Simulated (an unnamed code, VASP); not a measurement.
Al9H: VASP beside the unnamed code

The input INCAR:

```
ALGO = Normal
DIPOL = 0.5 0.5 0.308
EDIFF = 1E-6
ENCUT = 520
GGA = PE
IDIPOL = 3
ISIF = 2
ISMEAR = 0
LASPH = True
LCHARG = False
LDIPOL = True
LREAL = Auto
LWAVE = False
NBANDS = 44
NELM = 60
PREC = Accurate
SIGMA = 0.1
```

Contents of KPOINTS:

```
k-points
0
Gamma
  5 3 1
```

The input POSCAR:

```
Al9H
1.0
    5.7070863106      0.0000000000      0.0000000000
   -1.4267715776      9.7014842380      0.0000000000
    0.0000000000      0.0000000000     22.7903703519
Al H
18 2
Direct
    0.2662216041      0.0648864163      0.1755127248
    0.7662216041      0.0648864163      0.1755127248
    0.3354806058      0.3419224231      0.2192029854
    0.8354806058      0.3419224231      0.2192029854
    0.1493324061      0.5973296244      0.2279410375
    0.6493324061      0.5973296244      0.2279410375
    0.4631842064      0.8527368258      0.2366790896
    0.9631842065      0.8527368258      0.2366790896
    0.0319772093      0.1277109169      0.2808262502
    0.5319772093      0.1277109169      0.2808262502
    0.0997917601      0.4042231294      0.3301071124
    0.5997917601      0.4042231294      0.3301071124
    0.4144000537      0.6596656514      0.3369822081
    0.9144000537      0.6596656514      0.3369822081
    0.2263076916      0.9110819252      0.3449259130
    0.7263076916      0.9110819252      0.3449259130
    0.2962427243      0.1814072004      0.3857054631
    0.7962427243      0.1814072004      0.3857054631
    0.6062643800      0.3863895871      0.5436669155
    0.6062643800      0.4628746302      0.5436669155
```

Input for the unnamed code:

```yaml
crystal:
  lattice:
    - [5.7070863106, 0.0, 0.0]
    - [-1.4267715776, 9.701484238, 0.0]
    - [0.0, 0.0, 22.7903703519]
  atoms:
    - { symbol: Al, position: [0.2662216041, 0.0648864163, 0.1755127248] }
    - { symbol: Al, position: [0.7662216041, 0.0648864163, 0.1755127248] }
    - { symbol: Al, position: [0.3354806058, 0.3419224231, 0.2192029854] }
    - { symbol: Al, position: [0.8354806058, 0.3419224231, 0.2192029854] }
    - { symbol: Al, position: [0.1493324061, 0.5973296244, 0.2279410375] }
    - { symbol: Al, position: [0.6493324061, 0.5973296244, 0.2279410375] }
    - { symbol: Al, position: [0.4631842064, 0.8527368258, 0.2366790896] }
    - { symbol: Al, position: [0.9631842065, 0.8527368258, 0.2366790896] }
    - { symbol: Al, position: [0.0319772093, 0.1277109169, 0.2808262502] }
    - { symbol: Al, position: [0.5319772093, 0.1277109169, 0.2808262502] }
    - { symbol: Al, position: [0.0997917601, 0.4042231294, 0.3301071124] }
    - { symbol: Al, position: [0.5997917601, 0.4042231294, 0.3301071124] }
    - { symbol: Al, position: [0.4144000537, 0.6596656514, 0.3369822081] }
    - { symbol: Al, position: [0.9144000537, 0.6596656514, 0.3369822081] }
    - { symbol: Al, position: [0.2263076916, 0.9110819252, 0.344925913] }
    - { symbol: Al, position: [0.7263076916, 0.9110819252, 0.344925913] }
    - { symbol: Al, position: [0.2962427243, 0.1814072004, 0.3857054631] }
    - { symbol: Al, position: [0.7962427243, 0.1814072004, 0.3857054631] }
    - { symbol: H, position: [0.60626438, 0.3863895871, 0.5436669155] }
    - { symbol: H, position: [0.60626438, 0.4628746302, 0.5436669155] }
basis:
  ecutwfc: 420
kpoints:
  mp_grid: { grid: [5, 3, 1] }
hamiltonian:
  xc: pbe
  pseudopotentials: { kind: paw, paw: { folder: soft_1 } }
scf:
  occupations: { method: gaussian, width: 0.1 }
output:
  forces: true
  eigenvalues: true
efield:
  axis: 3
  dipole_correction: true
  ramp_width: 0.04
```

Alike in both runs: task single point; functional PBE; k mesh 5 × 3 × 1; occupations gaussian, width 0.1 eV; no spin polarisation.

```csv
,VASP,unnamed code
version,VASP 6.6.1,unnamed code
potentials or method,"VASP PAW PBE potentials, release 64 (Al, H)","scalar-relativistic, plane waves, PAW"
plane-wave cutoff (eV),520,420
valence electrons in the cell,56,56
```

VASP gave:

| Quantity | Value |
| --- | --- |
| gap on the k mesh at the Fermi level (eV) | none |
| rms of the force components (eV/Å) | 0.045 |

Problem. Estimate the unnamed code's values.

Solution. gap on the k mesh at the Fermi level (eV): none; rms of the force components (eV/Å): 0.046.

Atom by atom the forces differ by 0.005 eV/Å (rms over components). A gap of «none» marks a metal or a gap that the smearing closes.

Run times:

- unnamed code: 60 s of wall time on 1 thread of an Arm Neoverse V1, started by `dft run input.yaml --threads 1 --pin off --max-ram 3072MiB --backend cpu --events-out ev --progress --plain --runs-dir out`.

Each run was timed once on a shared host, so it is rough. A time includes anything else that the run computed. The unnamed code was a development build. These times show the scale of the cost.
